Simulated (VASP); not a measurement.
# CdS (P6_3mc) in VASP: relaxation of cell and atoms with LDA

Aim: the relaxation of cell and atoms of CdS with LDA.

All numbers are computed with VASP 6.6.1; they aren't measurements. Logs are shortened: lines on timing, memory, paths and dates and some standing lists are left out, and cuts for length are marked.

## (1) The cell of the first run

Symmetry: P6_3mc, No. 186, hexagonal system. Conventional cell: a = 4.137 Å, b = 4.137 Å, c = 6.716 Å, α = 90.00°, β = 90.00°, γ = 120.00°. Within 3.3 Å of Cd (site symmetry 3m) lie 4 S at 2.53 Å. S (site symmetry 3m) has 4 Cd at 2.53 Å within 3.3 Å.

## (2) Relaxation of cell and atoms, LDA

The input, INCAR:

```
SYSTEM = CdS
PREC = Accurate
ENCUT = 600
EDIFF = 1E-6
ISMEAR = 0
SIGMA = 0.02
LREAL = .False.
LASPH = .True.
NELM = 100
ALGO = Normal
ISIF = 3
LWAVE = .False.
LCHARG = .False.
GGA = CA
IBRION = 2
NSW = 100
EDIFFG = -0.002
```

The input, KPOINTS:

```
regular mesh
0
Gamma
  9 9 4
  0 0 0
```

The input, POSCAR:

```
CdS
1.0
    4.1370000000      0.0000000000      0.0000000000
   -2.0685000000      3.5827470955      0.0000000000
    0.0000000000      0.0000000000      6.7160000000
Cd S
2 2
Direct
    0.3333333333      0.6666666667      0.0000000000
    0.6666666667      0.3333333333      0.5000000000
    0.3333333333      0.6666666667      0.3770000000
    0.6666666667      0.3333333333      0.8770000000
```

Potentials or basis: VASP PAW LDA potentials, release 64 (Cd, S).

The run is started by

```
$ cat potpaw_LDA.64/Cd/POTCAR potpaw_LDA.64/S/POTCAR > POTCAR
$ mpirun -np 1 vasp_std > vasp.out
```

OUTCAR:

```text
SYSTEM = CdS
   PREC = Accurate
   ENCUT = 600
   EDIFF = 1E-6
   ISMEAR = 0
   LREAL = .False.
   LASPH = .True.
   NELM = 100
   ISIF = 3
   GGA = CA
   IBRION = 2
   NSW = 100
   EDIFFG = -0.002

 ion  position               nearest neighbor table
   1  0.333  0.667  0.000-   4 2.53   4 2.53   4 2.53   3 2.53
   2  0.667  0.333  0.500-   3 2.53   3 2.53   3 2.53   4 2.53
   3  0.333  0.667  0.377-   2 2.53   2 2.53   2 2.53   1 2.53
   4  0.667  0.333  0.877-   1 2.53   1 2.53   1 2.53   2 2.53

  LATTYP: Found a hexagonal cell.
 ALAT       =     4.1370000000
 C/A-ratio  =     1.6233985980

  Lattice vectors:

 A1 = (   4.1370000000,   0.0000000000,   0.0000000000)
 A2 = (  -2.0685000000,   3.5827470955,   0.0000000000)
 A3 = (   0.0000000000,   0.0000000000,   6.7160000000)

Analysis of symmetry for initial positions (statically):
=====================================================================
 Subroutine PRICEL returns:
 Original cell was already a primitive cell.

 Routine SETGRP: Setting up the symmetry group for a
 hexagonal supercell.

 Subroutine GETGRP returns: Found 12 space group operations
 (whereof  6 operations were pure point group operations)
 out of a pool of 24 trial point group operations.

The static configuration has the point symmetry C_3v.
 The point group associated with its full space group is C_6v.

Analysis of symmetry for dynamics (positions and initial velocities):
=====================================================================
 Subroutine PRICEL returns:
 Original cell was already a primitive cell.

 Routine SETGRP: Setting up the symmetry group for a
 hexagonal supercell.

 Subroutine GETGRP returns: Found 12 space group operations
 (whereof  6 operations were pure point group operations)
 out of a pool of 24 trial point group operations.

The dynamic configuration has the point symmetry C_3v.
 The point group associated with its full space group is C_6v.

 Subroutine INISYM returns: Found 12 space group operations
 (whereof  6 operations are pure point group operations),
 and found     1 'primitive' translations

----------------------------------------------------------------------------------------

                                     Primitive cell

  volume of cell :      99.5434

  direct lattice vectors                    reciprocal lattice vectors
     4.137000000  0.000000000  0.000000000     0.241721054  0.139557716  0.000000000
    -2.068500000  3.582747095  0.000000000     0.000000000  0.279115431  0.000000000
     0.000000000  0.000000000  6.716000000     0.000000000  0.000000000  0.148898154

  length of vectors
     4.137000000  4.137000000  6.716000000     0.279115431  0.279115431  0.148898154

  position of ions in fractional coordinates (direct lattice)
     0.333333333  0.666666667  0.000000000
     0.666666667  0.333333333  0.500000000
     0.333333333  0.666666667  0.377000000
     0.666666667  0.333333333  0.877000000

  ion indices of the primitive-cell ions
   primitive index   ion index
                 1           1
                 2           2
                 3           3
                 4           4

----------------------------------------------------------------------------------------

 KPOINTS: regular mesh

Automatic generation of k-mesh.
 Grid dimensions read from file:
 generate k-points for:    9    9    4

 Generating k-lattice:

  Cartesian coordinates                     Fractional coordinates (reciprocal lattice)
     0.026857895  0.015506413  0.000000000     0.111111111 -0.000000000  0.000000000
     0.000000000  0.031012826  0.000000000     0.000000000  0.111111111  0.000000000
     0.000000000  0.000000000  0.037224538     0.000000000  0.000000000  0.250000000

  Length of vectors
     0.031012826  0.031012826  0.037224538

  Shift w.r.t. Gamma in fractional coordinates (k-lattice)
     0.000000000  0.000000000  0.000000000

 Subroutine IBZKPT returns following result:
 ===========================================

 Found     36 irreducible k-points:

 Following reciprocal coordinates:
            Coordinates               Weight
  0.000000  0.000000  0.000000      1.000000
  0.111111  0.000000  0.000000      6.000000
  0.222222  0.000000  0.000000      6.000000
  0.333333  0.000000  0.000000      6.000000
  0.444444  0.000000  0.000000      6.000000
  0.111111  0.111111  0.000000      6.000000
[... 16 lines left out ...]
  0.333333  0.222222  0.250000     24.000000
  0.333333  0.333333  0.250000      4.000000
 [... further k-points ...]
   k-points           NKPTS =     36   k-points in BZ     NKDIM =     36   number of bands    NBANDS=     22
   number of dos      NEDOS =    301   number of ions     NIONS =      4
   total plane-waves  NPLWV =  69984
   dimension x,y,z NGX =    36 NGY =   36 NGZ =   54
   dimension x,y,z NGXF=    72 NGYF=   72 NGZF=  108
   ions per type =               2   2
   NGX,Y,Z   is equivalent  to a cutoff of  14.47, 14.47, 13.37 a.u.
   NGXF,Y,Z  is equivalent  to a cutoff of  28.93, 28.93, 26.73 a.u.
 SYSTEM =  CdS
   PREC   = accura    normal or accurate (medium, high low for compatibility)
   ISTART =      0    job   : 0-new  1-cont  2-samecut
   ICHARG =      2    charge: 1-file 2-atom 10-const
   ISPIN  =      1    spin polarized calculation?
   LNONCOLLINEAR =      F non collinear calculations
   LSORBIT =      F    spin-orbit coupling
   LASPH  =      T    aspherical Exc in radial PAW
   ENCUT  =  600.0 eV  44.10 Ry    6.64 a.u.   8.26  8.26 13.41*2*pi/ulx,y,z
   NELM   =    100;   NELMIN=  2; NELMDL= -5     # of ELM steps
   EDIFF  = 0.1E-05   stopping-criterion for ELM
   LREAL  =      F    real-space projection
   EDIFFG = -.2E-02   stopping-criterion for IOM
   NSW    =    100    number of steps for IOM
   IBRION =      2    ionic relax: 0-MD 1-quasi-New 2-CG
   NFREE  =      1    steps in history (QN), initial steepest desc. (CG)
   ISIF   =      3    stress and relaxation
   ISYM   =      2    0-nonsym 1-usesym 2-fastsym
   POTIM  = 0.5000    time-step for ionic-motion
   TEBEG  =    0.0;   TEEND  =   0.0 temperature during run
   PSTRESS=    0.0 pullay stress
   NELECT =      36.0000    total number of electrons
   NUPDOWN=      -1.0000    fix difference up-down
   EMIN   =  10.00;   EMAX   =-10.00  energy-range for DOS
   EFERMI =   0.00;   METHOD = LEGACY
   ISMEAR =     0;   SIGMA  =   0.02  broadening in eV -4-tet -1-fermi 0-gaus
   EFERMI_NEDOS =   21; number of points for ismear=-14 and -15
   IALGO  =     38    algorithm
   IMIX   =      4    mixing-type and parameters
     AMIX     =   0.40;   BMIX     =  1.00
     AMIX_MAG =   1.60;   BMIX_MAG =  1.00
  volume/ion in A,a.u.               =      24.89       167.94
  Fermi-wavevector in a.u.,A,eV,Ry     =   1.166375  2.204129 18.509783  1.360431
  Thomas-Fermi vector in A             =   2.302889
   LORBIT       =      0    0 simple, 1 ext, 2 COOP (PROOUT), +10 PAW based schemes
   GGA     = CA    functional components
   LHFCALC =     F    Hartree Fock is set to
   AEXX    =    0.0000 exact exchange contribution
   IVDW    =     0    specifies the selected vdW correction
   LEPSILON=     F    determine dielectric tensor
   LRPA    =     F    only Hartree local field effects (RPA)
 conjugate gradient relaxation of ions
 non-spin polarized calculation
 Gauss-broadening in eV      SIGMA  =   0.02
  energy-cutoff  :      600.00
  volume of cell :       99.54
 maximum number of plane-waves:      3357
 NGX is ok and might be reduce to    36

--------------------------------------- Ionic step        1  -------------------------------------------

 number of electron      36.0000006 magnetization

 Free energy of the ion-electron system (eV)
  ---------------------------------------------------
  ext. energy  EPLUGINS =         0.00000000
  ---------------------------------------------------
  free energy    TOTEN  =       -14.79591807 eV

  energy without entropy =      -14.79591807  energy(sigma->0) =      -14.79591807

------------------------ aborting loop because EDIFF is reached ----------------------------------------

  FORCE on cell =-STRESS in cart. coord.  units (eV):
  Direction    XX          YY          ZZ          XY          YZ          ZX
  --------------------------------------------------------------------------------------
  -------------------------------------------------------------------------------------
  Total       -1.3797057     -1.3797057     -1.2692872      0.0000000      0.0000000      0.0000000
  in kB      -22.2067336    -22.2067336    -20.4295173      0.0000000      0.0000000      0.0000000
  external PRESSURE =     -21.6143282 kB  Pullay stress =       0.0000000 kB
[... 95 lines left out ...]
  FREE ENERGIE OF THE ION-ELECTRON SYSTEM (eV)
  ---------------------------------------------------
  free  energy   TOTEN  =       -14.8200075363 eV

  energy  without entropy=      -14.8200075363  energy(sigma->0) =      -14.82000754

[... ionic steps 4 to 11 ...]

--------------------------------------- Ionic step       12  -------------------------------------------

 number of electron      35.9999997 magnetization

------------------------ aborting loop because EDIFF is reached ----------------------------------------

  FORCE on cell =-STRESS in cart. coord.  units (eV):
  Direction    XX          YY          ZZ          XY          YZ          ZX
  --------------------------------------------------------------------------------------
  -------------------------------------------------------------------------------------
  Total       -0.0001473     -0.0001473     -0.0119425      0.0000000      0.0000000      0.0000000
  in kB       -0.0024548     -0.0024548     -0.1990711      0.0000000      0.0000000      0.0000000
  external PRESSURE =      -0.0679936 kB  Pullay stress =       0.0000000 kB
[... 61 lines left out ...]
  energy  without entropy=      -14.8201079836  energy(sigma->0) =      -14.82010798

--------------------------------------- Ionic step       14  -------------------------------------------

 number of electron      35.9999997 magnetization

 Free energy of the ion-electron system (eV)
  ---------------------------------------------------
  ext. energy  EPLUGINS =         0.00000000
  ---------------------------------------------------
  free energy    TOTEN  =       -14.82010826 eV

  energy without entropy =      -14.82010826  energy(sigma->0) =      -14.82010826

 E-fermi :   1.4973     XC(G=0):  -9.7258

 val. band max:        1.4114408210   @ k =   0.0000   0.0000   0.0000
 cond. band min:       2.4509318437   @ k =   0.0000   0.0000   0.0000
 fundamental gap:      1.0394910227
 Fermi energy:         1.4973132232

 k-point     1 :       0.0000    0.0000    0.0000
  band No.  band energies     occupation
      1     -11.1534      2.00000
      2     -10.6727      2.00000
      3      -6.4761      2.00000
      4      -6.4659      2.00000
      5      -6.4659      2.00000
      6      -6.3738      2.00000
[... 574 lines left out ...]
      6      -6.1531      2.00000
[... 14 lines left out ...]
     21       6.2146      0.00000
     22       8.0658      0.00000

 [... further k-points ...]

------------------------ aborting loop because EDIFF is reached ----------------------------------------

  FORCE on cell =-STRESS in cart. coord.  units (eV):
  Direction    XX          YY          ZZ          XY          YZ          ZX
  --------------------------------------------------------------------------------------
  -------------------------------------------------------------------------------------
  Total        0.0051844      0.0051844     -0.0067458      0.0000000      0.0000000      0.0000000
  in kB        0.0864191      0.0864191     -0.1124456      0.0000000      0.0000000      0.0000000
  external PRESSURE =       0.0201309 kB  Pullay stress =       0.0000000 kB
[... 19 lines left out ...]
  FREE ENERGIE OF THE ION-ELECTRON SYSTEM (eV)
  ---------------------------------------------------
  free  energy   TOTEN  =       -14.8201082616 eV

  energy  without entropy=      -14.8201082616  energy(sigma->0) =      -14.82010826

 reached required accuracy - stopping structural energy minimisation
```

It took 6.2 min on 1 thread of AMD EPYC 9R45 (Zen 5), shared host; peak memory 0.22 GiB.

Results:

```
Free energy                           : -14.8201 eV
Relaxed volume                        : 24.03 Å³/atom
Relaxed cell                          : a = 4.084 Å, b = 4.084 Å, c = 6.654 Å, α = 90.00°, β = 90.00°, γ = 120.00°
Space group after relaxing (to 0.1 Å) : P6_3mc (No. 186)
Energy gained by relaxing             : 6.0 meV/atom
Ionic steps                           : 14
Pressure after relaxing               : 0.0 GPa
Band gap on the k mesh                : 1.04 eV
```

Step by step:
```tsv
step	energy change (eV)	largest force (eV/Å)	pressure (GPa)	volume (Å³)
1	0.0000	0.0003	-2.16	99.54
2	-0.0200	0.0141	0.99	94.78
3	-0.0241	0.0092	0.01	96.11
4	-0.0241	0.0090	-0.04	96.18
5	-0.0241	0.0090	-0.04	96.18
6	-0.0242	0.0086	-0.04	96.18
7	-0.0241	0.0085	-0.03	96.17
8	-0.0242	0.0085	-0.04	96.17
9	-0.0242	0.0012	0.03	96.09
10	-0.0242	0.0014	0.02	96.11
11	-0.0242	0.0028	0.00	96.12
12	-0.0242	0.0015	-0.01	96.12
13	-0.0242	0.0015	0.00	96.11
14	-0.0242	0.0012	0.00	96.12
```

Final structure:
```
Cd S
1.0
     4.08401    0.00000    0.00000
    -2.04200    3.53686    0.00000
     0.00000    0.00000    6.65426
Cd S
2 2
Cartesian
  0.0000 2.3579 0.0029
  2.0420 1.1790 3.3300
  0.0000 2.3579 2.5058
  2.0420 1.1790 5.8329
```
